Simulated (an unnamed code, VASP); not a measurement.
Two plane-wave programs on CaMnC4N4

```xyz
10
Lattice="6.5841 0.0000 0.0000 0.0000 6.5841 0.0000 0.0000 0.0000 6.5841" Properties=species:S:1:pos:R:3 pbc="T T T"
Ca    0.0000    0.0000    0.0000
Mn    3.2920    3.2920    3.2920
C     1.4451    1.4451    1.4451
C     1.4451    5.1389    5.1389
C     5.1389    1.4451    5.1389
C     5.1389    5.1389    1.4451
N     2.1206    2.1206    2.1206
N     2.1206    4.4634    4.4634
N     4.4634    2.1206    4.4634
N     4.4634    4.4634    2.1206
```

Alike in both runs: functional PBE; k mesh 4 × 4 × 4; occupations gaussian, width 0.02 eV; collinear spin.

The unnamed code relaxed the structure, and its values are those at the end. VASP's run is a single point on that final structure, the one shown.

```csv
,VASP,unnamed code
version,VASP 6.6.1,unnamed code
potentials or method,"VASP PAW PBE potentials, release 64 (Ca_sv, Mn_pv, C, N)","scalar-relativistic, plane waves, PAW"
plane-wave cutoff (eV),520,420
valence electrons in the cell,59,61
```

```csv
,VASP,unnamed code,unnamed code less VASP
gap on the k mesh at the Fermi level (eV),2.50,2.50,-0.005
least direct gap on the mesh (eV),2.53,2.53,-0.004
pressure (GPa),0.3,0.0,-0.33
rms of the force components (eV/Å),0.190,0.002,-0.1879
net moment per atom (μB),0.50,0.50,0.000
size of the moment on the site where the two differ most (μB),4.29,3.81,-0.482
```

Site moments also hang on the region over which each program counts them. VASP's potentials hold 59 valence electrons a cell and the unnamed code's 61, so a difference there can come from the potentials and not from the codes.

Noted on VASP's run: the standard files for N, O and F lose accuracy on very short bonds.

How long it took:

|  | unnamed code | VASP |
| --- | --- | --- |
| wall time | 26 s | not given |
| run on | 1 thread | 1 core |
| processor | Intel Xeon 6975P-C (Granite Rapids) | Intel Xeon Platinum 8375C (Ice Lake) |
| launch command | `dft run input.yaml --threads 1 --pin off --max-ram 2560MiB --backend cpu --events-out ev --progress --plain --runs-dir out` | `mpirun -np 1 vasp_std > vasp.out` |

Each run was timed once on a host shared with other jobs, which can slow it. The unnamed code's time covers its whole relaxation, of 2 steps. The unnamed code was a development build. These times show the scale of the cost.
